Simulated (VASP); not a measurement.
# Al7N (Amm2) in VASP: single point with PBE

Aim: the single point of Al7N with PBE.

Everything below comes from runs of VASP 6.6.1. Logs are shortened: lines on timing, memory, paths and dates and some standing lists are left out, and cuts for length are marked.

**1. The cell of the first run**

It takes space group Amm2 (No. 38, orthorhombic). Conventional cell: a = 8.273 Å, b = 6.209 Å, c = 5.312 Å, α = 90.00°, β = 90.00°, γ = 90.00°. Al (site symmetry 1) has 9 Al at 2.64 to 3.49 Å and 1 N at 3.00 Å within 3.5 Å. Within 3.5 Å of Al (site symmetry mm2) lie 8 Al at 2.64 to 2.72 Å. Within 2.8 Å of Al (site symmetry m) lie 2 N at 2.04 Å and 6 Al at 2.66 to 2.79 Å. N (site symmetry mm2) has 4 Al at 2.04 Å within 2.7 Å.

The cell was generated, and may not be a known phase.

**2. Single point, PBE**

INCAR reads:

```
SYSTEM = Al7N
ALGO     = Normal         ! electronic algorithm
EDIFF    = 1E-6           ! SCF threshold, eV
ENCUT    = 600            ! plane-wave cutoff, eV
GGA      = PE             ! functional
GGA_COMPAT= .FALSE.      
ISIF     = 2              ! what is computed and relaxed
ISMEAR   = 0              ! smearing method
LASPH    = .TRUE.         ! aspherical terms in the spheres
LCHARG   = .FALSE.        ! write CHGCAR
LREAL    = .FALSE.        ! projectors in reciprocal space
LWAVE    = .FALSE.        ! write WAVECAR
NBANDS   = 23             ! bands
NELM     = 120            ! most SCF steps
PREC     = Accurate       ! precision mode
SIGMA    = 0.2            ! smearing width, eV
```

KPOINTS reads:

```
k-points
0
G
  3 4 4
  0 0 0
```

POSCAR reads:

```
Al7N
1.0
    8.2733857917      0.0000000000      0.0000000000
    0.0000000000      3.1045869328      2.6559717224
    0.0000000000     -3.1045869328      2.6559717224
Al N
7 1
Direct
    0.7947957014      1.0296010485      0.5910407587
    0.2052042986      0.5910407587      1.0296010485
    0.7947957014      0.5910407587      1.0296010485
    0.2052042986      1.0296010485      0.5910407587
    0.0000000000      0.1178031709      0.1178031709
    0.5000000000      0.3091881935      0.8034754849
    0.5000000000      0.8034754849      0.3091881935
    0.5000000000      0.3028761962      0.3028761962
```

Potentials or basis: VASP PAW PBE potentials, release 64 (Al, N).

On the command line:

```console
$ cat potpaw_PBE.64/Al/POTCAR potpaw_PBE.64/N/POTCAR > POTCAR
$ mpirun -np 1 vasp_std > vasp.out
```

OUTCAR:

```text
SYSTEM = Al7N
   EDIFF = 1E-6
   ENCUT = 600
   GGA = PE
   ISIF = 2
   ISMEAR = 0
   LASPH = .TRUE.
   LREAL = .FALSE.
   NELM = 120
   PREC = Accurate

 ion  position               nearest neighbor table
   1  0.795  0.030  0.591-   5 2.64   3 2.68   3 2.68   5 2.72   3 2.72   6 2.77   7 2.79
   2  0.205  0.591  0.030-   5 2.64   4 2.68   4 2.68   5 2.72   4 2.72   7 2.77   6 2.79
   3  0.795  0.591  0.030-   5 2.64   1 2.68   1 2.68   5 2.72   1 2.72   7 2.77   6 2.79
   4  0.205  0.030  0.591-   5 2.64   2 2.68   2 2.68   5 2.72   2 2.72   6 2.77   7 2.79
   5  0.000  0.118  0.118-   1 2.64   2 2.64   3 2.64   4 2.64   1 2.72   4 2.72   2 2.72   3 2.72

   6  0.500  0.309  0.803-   8 2.04   8 2.04   7 2.66   7 2.66   4 2.77   1 2.77   2 2.79   3 2.79
                             7 3.07   7 3.14
   7  0.500  0.803  0.309-   8 2.04   8 2.04   6 2.66   6 2.66   3 2.77   2 2.77   4 2.79   1 2.79
                             6 3.07   6 3.14
   8  0.500  0.303  0.303-   7 2.04   6 2.04   6 2.04   7 2.04

  LATTYP: Found a base centered orthorhombic cell.
 ALAT       =     5.3119434448
 B/A-ratio  =     1.1689081275
 C/A-ratio  =     1.5575063774

  Lattice vectors:

 A1 = (   0.0000000000,   3.1045869328,   2.6559717224)
 A2 = (   0.0000000000,  -3.1045869328,   2.6559717224)
 A3 = (   8.2733857917,   0.0000000000,   0.0000000000)

Analysis of symmetry for initial positions (statically):
=====================================================================
 Subroutine PRICEL returns:
 Original cell was already a primitive cell.

 Routine SETGRP: Setting up the symmetry group for a
 base centered orthorhombic supercell.

 Subroutine GETGRP returns: Found  4 space group operations
 (whereof  4 operations were pure point group operations)
 out of a pool of  8 trial point group operations.

The static configuration has the point symmetry C_2v.

Analysis of symmetry for dynamics (positions and initial velocities):
=====================================================================
 Subroutine PRICEL returns:
 Original cell was already a primitive cell.

 Routine SETGRP: Setting up the symmetry group for a
 base centered orthorhombic supercell.

 Subroutine GETGRP returns: Found  4 space group operations
 (whereof  4 operations were pure point group operations)
 out of a pool of  8 trial point group operations.

The dynamic configuration has the point symmetry C_2v.

 Subroutine INISYM returns: Found  4 space group operations
 (whereof  4 operations are pure point group operations),
 and found     1 'primitive' translations

----------------------------------------------------------------------------------------

                                     Primitive cell

  volume of cell :     136.4396

  direct lattice vectors                    reciprocal lattice vectors
     8.273385792  0.000000000  0.000000000     0.120869500  0.000000000  0.000000000
     0.000000000  3.104586933  2.655971722     0.000000000  0.161052021  0.188255016
     0.000000000 -3.104586933  2.655971722     0.000000000 -0.161052021  0.188255016

  length of vectors
     8.273385792  4.085663448  4.085663448     0.120869500  0.247745241  0.247745241

  position of ions in fractional coordinates (direct lattice)
     0.794795701  0.029601048  0.591040759
     0.205204299  0.591040759  0.029601048
     0.794795701  0.591040759  0.029601048
     0.205204299  0.029601048  0.591040759
     0.000000000  0.117803171  0.117803171
     0.500000000  0.309188193  0.803475485
     0.500000000  0.803475485  0.309188193
     0.500000000  0.302876196  0.302876196

  ion indices of the primitive-cell ions
   primitive index   ion index
                 1           1
                 2           2
                 3           3
                 4           4
                 5           5
                 6           6
                 7           7
                 8           8

----------------------------------------------------------------------------------------

 KPOINTS: k-points

Automatic generation of k-mesh.
 Grid dimensions read from file:
 generate k-points for:    3    4    4

 Generating k-lattice:

  Cartesian coordinates                     Fractional coordinates (reciprocal lattice)
     0.040289833  0.000000000  0.000000000     0.333333333  0.000000000  0.000000000
     0.000000000  0.040263005  0.047063754     0.000000000  0.250000000 -0.000000000
     0.000000000 -0.040263005  0.047063754     0.000000000 -0.000000000  0.250000000

  Length of vectors
     0.040289833  0.061936310  0.061936310

  Shift w.r.t. Gamma in fractional coordinates (k-lattice)
     0.000000000  0.000000000  0.000000000

 Subroutine IBZKPT returns following result:
 ===========================================

 Found     14 irreducible k-points:

 Following reciprocal coordinates:
            Coordinates               Weight
  0.000000  0.000000  0.000000      1.000000
  0.333333  0.000000  0.000000      2.000000
  0.000000  0.250000 -0.000000      4.000000
  0.333333  0.250000 -0.000000      8.000000
  0.000000  0.500000 -0.000000      2.000000
  0.333333  0.500000 -0.000000      4.000000
  0.000000  0.250000  0.250000      2.000000
  0.333333  0.250000  0.250000      4.000000
  0.000000  0.500000  0.250000      4.000000
  0.333333  0.500000  0.250000      8.000000
  0.000000 -0.250000  0.250000      2.000000
  0.333333 -0.250000  0.250000      4.000000
  0.000000  0.500000  0.500000      1.000000
  0.333333  0.500000  0.500000      2.000000
   k-points           NKPTS =     14   k-points in BZ     NKDIM =     14   number of bands    NBANDS=     23
   number of dos      NEDOS =    301   number of ions     NIONS =      8
   total plane-waves  NPLWV =  90720
   dimension x,y,z NGX =    70 NGY =   36 NGZ =   36
   dimension x,y,z NGXF=   140 NGYF=   72 NGZF=   72
   ions per type =               7   1
   NGX,Y,Z   is equivalent  to a cutoff of  14.07, 14.65, 14.65 a.u.
   NGXF,Y,Z  is equivalent  to a cutoff of  28.13, 29.30, 29.30 a.u.
 SYSTEM =  Al7N
   PREC   = accura    normal or accurate (medium, high low for compatibility)
   ISTART =      0    job   : 0-new  1-cont  2-samecut
   ICHARG =      2    charge: 1-file 2-atom 10-const
   ISPIN  =      1    spin polarized calculation?
   LNONCOLLINEAR =      F non collinear calculations
   LSORBIT =      F    spin-orbit coupling
   LASPH  =      T    aspherical Exc in radial PAW
   ENCUT  =  600.0 eV  44.10 Ry    6.64 a.u.  16.52  8.16  8.16*2*pi/ulx,y,z
   NELM   =    120;   NELMIN=  2; NELMDL= -5     # of ELM steps
   EDIFF  = 0.1E-05   stopping-criterion for ELM
   LREAL  =      F    real-space projection
   EDIFFG = 0.1E-04   stopping-criterion for IOM
   NSW    =      0    number of steps for IOM
   IBRION =     -1    ionic relax: 0-MD 1-quasi-New 2-CG
   NFREE  =      0    steps in history (QN), initial steepest desc. (CG)
   ISIF   =      2    stress and relaxation
   ISYM   =      2    0-nonsym 1-usesym 2-fastsym
   POTIM  = 0.5000    time-step for ionic-motion
   TEBEG  =    0.0;   TEEND  =   0.0 temperature during run
   PSTRESS=    0.0 pullay stress
   NELECT =      26.0000    total number of electrons
   NUPDOWN=      -1.0000    fix difference up-down
   EMIN   =  10.00;   EMAX   =-10.00  energy-range for DOS
   EFERMI =   0.00;   METHOD = LEGACY
   ISMEAR =     0;   SIGMA  =   0.20  broadening in eV -4-tet -1-fermi 0-gaus
   EFERMI_NEDOS =   21; number of points for ismear=-14 and -15
   IALGO  =     38    algorithm
   IMIX   =      4    mixing-type and parameters
     AMIX     =   0.40;   BMIX     =  1.00
     AMIX_MAG =   1.60;   BMIX_MAG =  1.00
  volume/ion in A,a.u.               =      17.05       115.09
  Fermi-wavevector in a.u.,A,eV,Ry     =   0.942076  1.780265 12.075259  0.887506
  Thomas-Fermi vector in A             =   2.069649
   LORBIT       =      0    0 simple, 1 ext, 2 COOP (PROOUT), +10 PAW based schemes
   GGA     = PE    functional components
   LHFCALC =     F    Hartree Fock is set to
   AEXX    =    0.0000 exact exchange contribution
   IVDW    =     0    specifies the selected vdW correction
   LEPSILON=     F    determine dielectric tensor
   LRPA    =     F    only Hartree local field effects (RPA)
 non-spin polarized calculation
 Gauss-broadening in eV      SIGMA  =   0.20
  energy-cutoff  :      600.00
  volume of cell :      136.44
 maximum number of plane-waves:      4583
 NGX is ok and might be reduce to    70

 number of electron      26.0000000 magnetization

 Free energy of the ion-electron system (eV)
  ---------------------------------------------------
  ext. energy  EPLUGINS =         0.00000000
  ---------------------------------------------------
  free energy    TOTEN  =       -33.05777629 eV

  energy without entropy =      -33.00707927  energy(sigma->0) =      -33.03242778

 E-fermi :   6.5612     XC(G=0):  -9.7795

 val. band max:        6.5356340190   @ k =   0.0000   0.5000   0.2500
 cond. band min:       6.5929808262   @ k =   0.0000   0.2500  -0.0000
 fundamental gap:      0.0573468072
 Fermi energy:         6.5612226735

 k-point     1 :       0.0000    0.0000    0.0000
  band No.  band energies     occupation
      1      -8.6468      2.00000
      2      -2.9585      2.00000
      3      -1.7196      2.00000
      4       0.7346      2.00000
      5       0.8441      2.00000
      6       1.9463      2.00000
[... 15 lines left out ...]
     22      11.5328      0.00000
     23      12.1694      0.00000

 k-point     2 :       0.3333    0.0000    0.0000
  band No.  band energies     occupation
      1      -8.6456      2.00000
      2      -3.0732      2.00000
      3      -1.5011      2.00000
      4       0.8195      2.00000
      5       0.8469      2.00000
      6       1.9432      2.00000
[... 15 lines left out ...]
     22      10.9403      0.00000
     23      11.5088      0.00000

 k-point     3 :       0.0000    0.2500   -0.0000
  band No.  band energies     occupation
      1      -8.4972      2.00000
      2      -2.5459      2.00000
      3      -1.1821      2.00000
      4      -0.6121      2.00000
      5       1.4287      2.00000
      6       2.0021      2.00000
[... 15 lines left out ...]
     22      10.8244      0.00000
     23      11.5968      0.00000

 k-point     4 :       0.3333    0.2500   -0.0000
  band No.  band energies     occupation
      1      -8.4963      2.00000
      2      -2.5672      2.00000
      3      -1.4540      2.00000
      4       0.0560      2.00000
      5       1.3401      2.00000
      6       1.7429      2.00000
[... 15 lines left out ...]
     22      11.1133      0.00000
     23      11.5282      0.00000

 k-point     5 :       0.0000    0.5000   -0.0000
  band No.  band energies     occupation
      1      -8.3320      2.00000
      2      -2.1187      2.00000
      3      -0.9184      2.00000
      4       0.2130      2.00000
      5       0.3118      2.00000
      6       0.6308      2.00000
[... 174 lines left out ...]
 k-point    12 :       0.3333   -0.2500    0.2500
  band No.  band energies     occupation
      1      -8.3733      2.00000
      2      -2.2433      2.00000
      3      -1.4870      2.00000
      4       0.4158      2.00000
      5       0.9155      2.00000
      6       2.0120      2.00000
[... 15 lines left out ...]
     22      11.1495      0.00000
     23      12.0840      0.00000

 k-point    13 :       0.0000    0.5000    0.5000
  band No.  band energies     occupation
      1      -8.0808      2.00000
      2      -1.7697      2.00000
      3       0.0360      2.00000
      4       0.6732      2.00000
      5       0.9326      2.00000
      6       1.3743      2.00000
[... 15 lines left out ...]
     22      12.8342      0.00000
     23      13.3400      0.00000

 k-point    14 :       0.3333    0.5000    0.5000
  band No.  band energies     occupation
      1      -8.0807      2.00000
      2      -1.7203      2.00000
      3       0.1529      2.00000
      4       0.3035      2.00000
      5       0.5255      2.00000
      6       1.5872      2.00000
[... 15 lines left out ...]
     22      12.1939      0.00000
     23      13.9357      0.00000

------------------------ aborting loop because EDIFF is reached ----------------------------------------

  FORCE on cell =-STRESS in cart. coord.  units (eV):
  Direction    XX          YY          ZZ          XY          YZ          ZX
  --------------------------------------------------------------------------------------
  -------------------------------------------------------------------------------------
  Total        0.3870100     -0.0370142     -0.0541856      0.0000000      0.0000000      0.0000000
  in kB        4.5445645     -0.4346484     -0.6362886      0.0000000      0.0000000      0.0000000
  external PRESSURE =       1.1578758 kB  Pullay stress =       0.0000000 kB

 VOLUME and BASIS-vectors are now :
 -----------------------------------------------------------------------------
  energy-cutoff  :      600.00
  volume of cell :      136.44
      direct lattice vectors                 reciprocal lattice vectors
     8.273385792  0.000000000  0.000000000     0.120869500  0.000000000  0.000000000
     0.000000000  3.104586933  2.655971722     0.000000000  0.161052021  0.188255016
     0.000000000 -3.104586933  2.655971722     0.000000000 -0.161052021  0.188255016

 POSITION                                       TOTAL-FORCE (eV/Angst)
 -----------------------------------------------------------------------------------
      6.57565     -1.74304      1.64841         0.013801     -0.006246     -0.003568
      1.69773      1.74304      1.64841        -0.013801      0.006246     -0.003568
      6.57565      1.74304      1.64841         0.013801      0.006246     -0.003568
      1.69773     -1.74304      1.64841        -0.013801     -0.006246     -0.003568
      0.00000      0.00000      0.62576         0.000000     -0.000000     -0.013049
      4.13669     -1.53456      2.95520         0.000000     -0.001134     -0.004968
      4.13669      1.53456      2.95520         0.000000      0.001134     -0.004968
      4.13669      0.00000      1.60886         0.000000     -0.000000      0.037259
 -----------------------------------------------------------------------------------
    total drift:                                0.000000     -0.000000     -0.000027

  FREE ENERGIE OF THE ION-ELECTRON SYSTEM (eV)
  ---------------------------------------------------
  free  energy   TOTEN  =       -33.0577762904 eV

  energy  without entropy=      -33.0070792667  energy(sigma->0) =      -33.03242778
```

It took 78 s on 1 thread of Intel Xeon (Emerald Rapids), shared host; peak memory 0.29 GiB.

Results:

```
Free energy            : -33.0578 eV
Pressure               : 0.1 GPa
Largest force          : 0.037 eV/Å
Band gap on the k mesh : zero (bands 13 and 14 overlap by 1.94 eV)
```

Forces on the atoms (eV/Å):
```
Al   0.014 -0.006 -0.004
Al  -0.014  0.006 -0.004
Al   0.014  0.006 -0.004
Al  -0.014 -0.006 -0.004
Al   0.000  0.000 -0.013
Al   0.000 -0.001 -0.005
Al   0.000  0.001 -0.005
N    0.000  0.000  0.037
```

Levels at points of the mesh, in eV from the Fermi level:
```
           k point  band 10  band 11  band 12  band 13  band 14  band 15  band 16  band 17
(0.00, 0.00, 0.00)    -0.91    -0.70    -0.67    -0.29     0.51     0.69     1.30     1.32
(0.00, 0.50, 0.00)    -1.69    -0.56    -0.47     0.62     0.79     0.99     1.06     1.37
(0.00, 0.50, 0.50)    -3.43    -3.06    -2.62    -0.88    -0.68     0.43     1.00     2.17
```

Caveat: the k points lie up to 0.39 Å⁻¹ apart, too coarse for converged energies and pressures of a metal.

The gap in the log of VASP goes by the Fermi energy; the results here count the filled bands.